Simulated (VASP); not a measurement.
# MgO (Immm) in VASP: single point with HSE06

Aim: the single point of MgO with HSE06.

Program: VASP 6.6.1. These are calculated values, not measurements. Logs are shortened: lines on timing, memory, paths and dates and some standing lists are left out, and cuts for length are marked.

## (1) The cell of the first run

Symmetry: Immm, No. 71, orthorhombic system. Conventional cell: a = 2.950 Å, b = 2.993 Å, c = 4.173 Å, α = 90.00°, β = 90.00°, γ = 90.00°. Within 2.8 Å of Mg (site symmetry mmm) lie 6 O at 2.09 to 2.10 Å. Within 2.8 Å of O (site symmetry mmm) lie 6 Mg at 2.09 to 2.10 Å.

## (2) Single point, HSE06

The input, POSCAR:

```
MgO
1.0
    0.0150839621      2.1013882587      2.0863042966
    2.1013882587      0.0150839621      2.0863042966
    2.1164722208      2.1164722208      0.0000000000
Mg O
1 1
Direct
    0.0000000000      0.0000000000      0.0000000000
    0.5000000000      0.5000000000      0.5000000000
```

The input, INCAR.step1:

```
PREC     = Accurate       # precision mode
ENCUT    = 520            # plane-wave cutoff, eV
EDIFF    = 1E-5           # SCF threshold, eV
ISMEAR   = 0              # smearing method
SIGMA    = 0.01           # smearing width, eV
LREAL    = F              # projectors in reciprocal space
LASPH    = T              # aspherical terms in the spheres
NELM     = 120            # most SCF steps
ALGO     = Normal         # electronic algorithm
ISIF     = 2              # what is computed and relaxed
LWAVE    = T              # write WAVECAR
NBANDS   = 11             # bands
GGA      = PE             # functional
GGA_COMPAT= F
```

The input, INCAR.step2:

```
PREC     = Accurate       # precision mode
ENCUT    = 520            # plane-wave cutoff, eV
EDIFF    = 1E-6           # SCF threshold, eV
ISMEAR   = 0              # smearing method
SIGMA    = 0.01           # smearing width, eV
LREAL    = F              # projectors in reciprocal space
LASPH    = T              # aspherical terms in the spheres
NELM     = 120            # most SCF steps
ALGO     = Normal         # electronic algorithm
ISIF     = 2              # what is computed and relaxed
LWAVE    = F              # write WAVECAR
LCHARG   = T              # write CHGCAR
GGA      = PE             # functional
LHFCALC  = T              # exact exchange
HFSCREEN = 0.2079         # screening, 1/A
PRECFOCK = Normal       
LELF     = T              # ELF
LVHAR    = T            
NBANDS   = 11             # bands
ISTART   = 1            
GGA_COMPAT= F
```

The input, KPOINTS:

```
Automatic mesh
0
Gamma
  6 6 6
```

Potentials or basis: VASP PAW PBE potentials, release 64 (Mg, O).

On the command line:

```
$ cat potpaw_PBE.64/Mg/POTCAR potpaw_PBE.64/O/POTCAR > POTCAR
$ cp INCAR.step1 INCAR
$ mpirun -np 1 vasp_std > vasp.out
$ cp INCAR.step2 INCAR
$ mpirun -np 1 vasp_std > vasp.out
```

OUTCAR:

```text
PREC = Accurate
   ENCUT = 520
   EDIFF = 1E-6
   ISMEAR = 0
   LREAL = F
   LASPH = T
   NELM = 120
   ISIF = 2
   GGA = PE
   LHFCALC = T
   HFSCREEN = 0.2079
   PRECFOCK = Normal
   ISTART = 1

 ion  position               nearest neighbor table
   1  0.000  0.000  0.000-   2 2.09   2 2.09   2 2.10   2 2.10   2 2.10   2 2.10
   2  0.500  0.500  0.500-   1 2.09   1 2.09   1 2.10   1 2.10   1 2.10   1 2.10

  LATTYP: Found a body centered orthorhombic cell.
 ALAT       =     2.9504798315
 B/A-ratio  =     1.0144599828
 C/A-ratio  =     1.4142135624

  Lattice vectors:

 A1 = (   2.1013882587,   0.0150839621,  -2.0863042966)
 A2 = (  -2.1013882587,  -0.0150839621,  -2.0863042966)
 A3 = (   0.0150839621,   2.1013882587,   2.0863042966)

Analysis of symmetry for initial positions (statically):
=====================================================================
 Subroutine PRICEL returns:
 Original cell was already a primitive cell.

 Routine SETGRP: Setting up the symmetry group for a
 body centered orthorhombic supercell.

 Subroutine GETGRP returns: Found  8 space group operations
 (whereof  8 operations were pure point group operations)
 out of a pool of  8 trial point group operations.

The static configuration has the point symmetry D_2h.

Analysis of symmetry for dynamics (positions and initial velocities):
=====================================================================
 Subroutine PRICEL returns:
 Original cell was already a primitive cell.

 Routine SETGRP: Setting up the symmetry group for a
 body centered orthorhombic supercell.

 Subroutine GETGRP returns: Found  8 space group operations
 (whereof  8 operations were pure point group operations)
 out of a pool of  8 trial point group operations.

The dynamic configuration has the point symmetry D_2h.

 Subroutine INISYM returns: Found  8 space group operations
 (whereof  8 operations are pure point group operations),
 and found     1 'primitive' translations

----------------------------------------------------------------------------------------

                                     Primitive cell

  volume of cell :      18.4246
[... 99 lines left out ...]
   PSTRESS=    0.0 pullay stress
   NELECT =       8.0000    total number of electrons
   NUPDOWN=      -1.0000    fix difference up-down
   EMIN   =  10.00;   EMAX   =-10.00  energy-range for DOS
   EFERMI =   0.00;   METHOD = LEGACY
   ISMEAR =     0;   SIGMA  =   0.01  broadening in eV -4-tet -1-fermi 0-gaus
   EFERMI_NEDOS =   21; number of points for ismear=-14 and -15
   IALGO  =     38    algorithm
   IMIX   =      1    mixing-type and parameters
     AMIX     =   0.40;   BMIX     =  1.00
     AMIX_MAG =   1.60;   BMIX_MAG =  1.00
  volume/ion in A,a.u.               =       9.21        62.17
  Fermi-wavevector in a.u.,A,eV,Ry     =   1.239668  2.342634 20.909131  1.536778
  Thomas-Fermi vector in A             =   2.374142
   LORBIT       =      0    0 simple, 1 ext, 2 COOP (PROOUT), +10 PAW based schemes
   GGA     = PE    functional components
   LHFCALC =     T    Hartree Fock is set to
   PRECFOCK=normal    Normal, Fast or Accurate (Low or Medium for compatibility)
   ENCUT4O =  -1.0   cutoff for four orbital integrals eV
   NKREDX  =     1    reduce k-point grid by
   NKREDY  =     1    reduce k-point grid by
   NKREDZ  =     1    reduce k-point grid by
   AEXX    =    0.2500 exact exchange contribution
   HFSCREEN=    0.2079 screening length (either q_TF or 0.3 A-1)
   HFSCREENC=   0.2079 screening length for correlation (either q_TF or 0.3 A-1)
   ENCUTFOCK=  -1.0 apply spherical cutoff to Coloumb kernel
   IVDW    =     0    specifies the selected vdW correction
   LEPSILON=     F    determine dielectric tensor
   LRPA    =     F    only Hartree local field effects (RPA)
 non-spin polarized calculation
 Gauss-broadening in eV      SIGMA  =   0.01
  energy-cutoff  :      520.00
  volume of cell :       18.42
 maximum number of plane-waves:       531
 NGX is ok and might be reduce to    24

 number of electron       8.0000003 magnetization

 Free energy of the ion-electron system (eV)
  ---------------------------------------------------
  ext. energy  EPLUGINS =         0.00000000
  ---------------------------------------------------
  free energy    TOTEN  =       -14.20742205 eV

  energy without entropy =      -14.20742205  energy(sigma->0) =      -14.20742205

 E-fermi :   2.2811     XC(G=0):  -9.1486

 val. band max:        2.1012700195   @ k =   0.0000   0.0000   0.0000
 cond. band min:       8.6246319669   @ k =   0.0000   0.0000   0.0000
 fundamental gap:      6.5233619475
 Fermi energy:         2.2810983155

 k-point     1 :       0.0000    0.0000    0.0000
  band No.  band energies     occupation
      1     -16.8557      2.00000
      2       1.9959      2.00000
      3       2.0261      2.00000
      4       2.1013      2.00000
      5       8.6246      0.00000
      6      19.6390      0.00000
      7      19.9330      0.00000
      8      20.0703      0.00000
      9      23.8424      0.00000
     10      25.6757      0.00000
     11      25.9172      0.00000
[... 309 lines left out ...]
 k-point    24 :       0.5000    0.5000    0.1667
  band No.  band energies     occupation
      1     -15.2652      2.00000
      2      -2.0644      2.00000
      3      -0.0883      2.00000
      4       0.7933      2.00000
      5      13.7513      0.00000
      6      14.8194      0.00000
      7      17.3320      0.00000
      8      22.8497      0.00000
      9      22.9351      0.00000
     10      30.3995      0.00000
     11      31.4833      0.00000

 [... further k-points ...]

------------------------ aborting loop because EDIFF is reached ----------------------------------------

  FORCE on cell =-STRESS in cart. coord.  units (eV):
  Direction    XX          YY          ZZ          XY          YZ          ZX
  --------------------------------------------------------------------------------------
  -------------------------------------------------------------------------------------
  Total        0.0321704      0.0321704      0.2114944     -0.2564019      0.0000000      0.0000000
  in kB        2.7974924      2.7974924     18.3912614    -22.2963618      0.0000000      0.0000000
  external PRESSURE =       7.9954154 kB  Pullay stress =       0.0000000 kB

 VOLUME and BASIS-vectors are now :
 -----------------------------------------------------------------------------
  energy-cutoff  :      520.00
  volume of cell :       18.42
      direct lattice vectors                 reciprocal lattice vectors
     0.015083962  2.101388259  2.086304297    -0.239658232  0.239658232  0.239658232
     2.101388259  0.015083962  2.086304297     0.239658232 -0.239658232  0.239658232
     2.116472221  2.116472221  0.000000000     0.236242175  0.236242175 -0.239658232

 POSITION                                       TOTAL-FORCE (eV/Angst)
 -----------------------------------------------------------------------------------
      0.00000      0.00000      0.00000        -0.000000      0.000000     -0.000000
      2.11647      2.11647      2.08630         0.000000      0.000000      0.000000
 -----------------------------------------------------------------------------------
    total drift:                                0.000000      0.000000     -0.000000

  FREE ENERGIE OF THE ION-ELECTRON SYSTEM (eV)
  ---------------------------------------------------
  free  energy   TOTEN  =       -14.2074220544 eV

  energy  without entropy=      -14.2074220544  energy(sigma->0) =      -14.20742205
```

OUTCAR.step1:

```text
PREC = Accurate
   ENCUT = 520
   EDIFF = 1E-5
   ISMEAR = 0
   LREAL = F
   LASPH = T
[... 559 lines left out ...]
 -----------------------------------------------------------------------------------
      0.00000      0.00000      0.00000         0.000000      0.000000      0.000000
      2.11647      2.11647      2.08630         0.000000      0.000000     -0.000000
 -----------------------------------------------------------------------------------
    total drift:                               -0.000000     -0.000000      0.000000

  FREE ENERGIE OF THE ION-ELECTRON SYSTEM (eV)
  ---------------------------------------------------
  free  energy   TOTEN  =       -11.8943115231 eV

  energy  without entropy=      -11.8943115231  energy(sigma->0) =      -11.89431152
```

OSZICAR.step1:

```text
N       E                     dE             d eps       ncg     rms          rms(c)
DAV:   1     0.131761372310E+02    0.13176E+02   -0.45610E+03  1188   0.642E+02
DAV:   2    -0.129896774794E+02   -0.26166E+02   -0.25046E+02  1180   0.136E+02
DAV:   3    -0.134573802497E+02   -0.46770E+00   -0.46741E+00  1189   0.159E+01
DAV:   4    -0.134584326741E+02   -0.10524E-02   -0.10524E-02  1099   0.881E-01
DAV:   5    -0.134584361666E+02   -0.34925E-05   -0.34925E-05  1180   0.497E-02    0.723E+00
DAV:   6    -0.119079781831E+02    0.15505E+01   -0.86250E+00  1051   0.163E+01    0.218E+00
DAV:   7    -0.118996816540E+02    0.82965E-02   -0.77357E-02  1120   0.217E+00    0.135E+00
DAV:   8    -0.118948460200E+02    0.48356E-02   -0.28414E-02  1102   0.188E+00    0.256E-01
DAV:   9    -0.118943351105E+02    0.51091E-03   -0.90512E-04  1120   0.203E-01    0.133E-01
DAV:  10    -0.118943097815E+02    0.25329E-04   -0.65637E-04  1117   0.183E-01    0.130E-02
DAV:  11    -0.118943115231E+02   -0.17416E-05   -0.41772E-06   671   0.175E-02
   1 F= -.11894312E+02 E0= -.11894312E+02  d E =-.201605E-96
```

Run time: 30 min. Hardware: 1 thread of Oxide Virtual Turin-like, shared host; peak memory 0.22 GiB.

Results:

```
Free energy            : -14.2074 eV
Pressure               : 0.8 GPa
Band gap on the k mesh : 6.52 eV
```

Levels at points of the mesh, in eV from the valence-band top:
| k point | band 2 | band 3 | band 4 | band 5 | band 6 | band 7 |
| --- | --- | --- | --- | --- | --- | --- |
| (0.00, 0.00, 0.00) | -0.11 | -0.08 | 0.00 | 6.52 | 17.54 | 17.83 |
| (0.50, 0.00, 0.00) | -5.03 | -0.85 | -0.79 | 9.65 | 15.05 | 18.15 |
| (0.50, 0.50, 0.00) | -4.49 | -1.66 | -1.48 | 10.74 | 11.97 | 15.52 |
| (0.00, 0.00, 0.50) | -5.08 | -0.78 | -0.74 | 9.76 | 14.89 | 18.51 |
| (0.50, 0.00, 0.50) | -4.51 | -1.57 | -1.51 | 10.84 | 11.95 | 15.42 |

Caveat: the k points lie up to 0.43 Å⁻¹ apart; the PAW data sets were made with another functional, which shifts forces and pressure a little.
